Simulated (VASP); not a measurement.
ZrC, 2 atoms in the cell. The typed cell holds 2 atoms: a = 3.329 Å, b = 3.329 Å, c = 3.329 Å, α = 59.95°, β = 59.95°, γ = 59.95°. The cell was generated, and may not be a known phase.

* Program: VASP 6.6.1
* Task: single point
* Functional: PBE
* Potentials or basis: VASP PAW PBE potentials, release 64 (Zr_sv, C)
* Cutoff: 600 eV
* k mesh: 8 × 8 × 8
* Occupations: gaussian, width 0.2 eV
* Spin: no spin polarisation
* Dipole correction: no
* Further INCAR settings: ALGO = Normal; EDIFF = 1e-06; NBANDS = 15

Potentials or basis: VASP PAW PBE potentials, release 64 (Zr_sv, C).

Launch:

```sh
$ cat potpaw_PBE.64/Zr_sv/POTCAR potpaw_PBE.64/C/POTCAR > POTCAR
$ mpirun -np 1 vasp_std > vasp.out
```

Hardware: 1 thread of Intel(R) Xeon(R) Processor (Emerald Rapids) (shared host).

Question: Estimate the wall time of this run.

Answer: It took 30 s on 1 thread of Intel(R) Xeon(R) Processor (Emerald Rapids), with other jobs on the host, peak memory 0.17 GiB. Counts: scf iterations 14, k points 65.
